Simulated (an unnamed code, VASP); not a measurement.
**Two plane-wave programs on Bi**

File INCAR:

```
ALGO     = Normal         # electronic algorithm
EDIFF    = 1E-7           # SCF threshold, eV
EDIFFG   = -0.001         # ionic threshold
ENCUT    = 500            # plane-wave cutoff, eV
GGA      = PS             # functional
GGA_COMPAT= F            
IBRION   = 2              # ionic algorithm
ISIF     = 3              # what is computed and relaxed
ISMEAR   = -1             # smearing method
KPAR     = 8            
LASPH    = T              # aspherical terms in the spheres
LCHARG   = F              # write CHGCAR
LREAL    = F              # projectors in reciprocal space
LWAVE    = F              # write WAVECAR
NELM     = 120            # most SCF steps
NELMIN   = 4            
NSW      = 80             # ionic steps
PREC     = Accurate       # precision mode
SIGMA    = 0.15           # smearing width, eV
```

KPOINTS

```
k-points
0
Gamma
  12 12 12
```

File POSCAR:

```
Bi
1.0
    2.2622621274      1.3061176482      3.8842990891
   -2.2622621274      1.3061176482      3.8842990891
    0.0000000000     -2.6122352964      3.8842990891
Bi
2
Direct
    0.2366973713      0.2366973713      0.2366973713
    0.7633026287      0.7633026287      0.7633026287
```

Input for the unnamed code:

```yaml
crystal:
  lattice:
    - [2.2622621274, 1.3061176482, 3.8842990891]
    - [-2.2622621274, 1.3061176482, 3.8842990891]
    - [0.0, -2.6122352964, 3.8842990891]
  atoms:
    - { symbol: Bi, position: [0.2366973713, 0.2366973713, 0.2366973713] }
    - { symbol: Bi, position: [0.7633026287, 0.7633026287, 0.7633026287] }
basis:
  ecutwfc: 420
kpoints:
  mp_grid: { grid: [12, 12, 12] }
hamiltonian:
  xc: pbesol
scf:
  occupations: { method: fermi_dirac, width: 0.15 }
output:
  forces: true
  stress: true
  eigenvalues: true
relax:
  adjacent_minimum: "off"
  f_tol: 0.001
  max_steps: 60
  cell: { stress_tol: 0.01 }
```

Alike in both runs: task relaxation of cell and atoms; functional PBEsol; k mesh 12 × 12 × 12; occupations fermi-dirac, width 0.15 eV; no spin polarisation.

|  | VASP | unnamed code |
| --- | --- | --- |
| version | VASP 6.6.1 | unnamed code |
| potentials or method | VASP PAW PBE potentials, release 64 (Bi_d) | scalar-relativistic, plane waves, PAW |
| plane-wave cutoff (eV) | 500 | 420 |
| valence electrons in the cell | 30 | 30 |

```tsv
	VASP	unnamed code	unnamed code less VASP
gap on the k mesh at the Fermi level, each at its own relaxed structure (eV)	none	none	-
relaxed volume (Å³/atom)	34.27	34.34	+0.073
relaxed length of the cell vector where the two differ most in proportion (Å)	4.666	4.672	+0.0060
```

VASP's potentials were made for PBE, not for PBEsol. A gap of «none» marks a metal or a gap that the smearing closes.

Spin-orbit coupling is off throughout.

Run times:

|  | unnamed code | VASP |
| --- | --- | --- |
| wall time | 68 s | not given |
| run on | 1 thread | 8 cores (one MPI rank each) |
| processor | Arm Neoverse V2 | Intel Xeon Platinum 8375C (Ice Lake) |
| launch command | `dft run input.yaml --threads 1 --pin off --max-ram 4096MiB --backend cpu --events-out ev --progress --plain --runs-dir out` | `mpirun -np 8 vasp_std > vasp.out` |

Each time is that of a single run on a host shared with other jobs, which can slow it. The unnamed code's time covers its whole relaxation, of 6 steps. The unnamed code was a development build.
